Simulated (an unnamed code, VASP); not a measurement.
## One calculation of Pt2Cl, two programs

```xyz
3
Lattice="3.4754 0.0000 0.0000 -1.7377 3.0098 0.0000 0.0000 0.0000 6.0057" Properties=species:S:1:pos:R:3 pbc="T T T"
Pt    0.0000    0.0000    1.7308
Pt    0.0000    0.0000    4.2749
Cl    0.0000    0.0000    0.0000
```

Alike in both runs: task relaxation of cell and atoms; functional PBE; k mesh 6 × 6 × 3; occupations gaussian, width 0.2 eV; no spin polarisation.

```csv
,VASP,unnamed code
version,VASP 6.6.1,unnamed code
potentials or method,"VASP PAW PBE potentials, release 64 (Pt, Cl), cutoff 600 eV","scalar-relativistic, plane waves, PAW"
valence electrons in the cell,27,43
```

|  | VASP | unnamed code | unnamed code less VASP |
| --- | --- | --- | --- |
| gap on the k mesh at the Fermi level, each at its own relaxed structure (eV) | none | none | - |
| relaxed volume (Å³/atom) | 16.81 | 16.86 | +0.056 |
| relaxed cell length with the largest relative difference (Å) | 2.809 | 2.812 | +0.0033 |

A gap of «none» marks a metal or a gap that the smearing closes. VASP's potentials hold 27 valence electrons a cell and the unnamed code's 43, so a difference there can come from the potentials and not from the codes.

Neither program's run includes spin-orbit coupling. Noted on VASP's run: the volume moved by over 15 %.

Time and hardware:

|  | VASP | unnamed code |
| --- | --- | --- |
| wall time | not given | 18 s |
| run on | 1 core | 1 thread |
| processor | virtual AMD Turin | Intel Xeon at 2.7 GHz |
| launch command | `mpirun -np 1 vasp_std > vasp.out` | `dft run input.yaml --threads 1 --pin off --max-ram 2560MiB --backend cpu --events-out ev --progress --plain --runs-dir out` |

Each time is that of a single run on a host shared with other jobs, which can slow it. The unnamed code's time covers its whole relaxation, of 11 steps. The unnamed code was a development build.
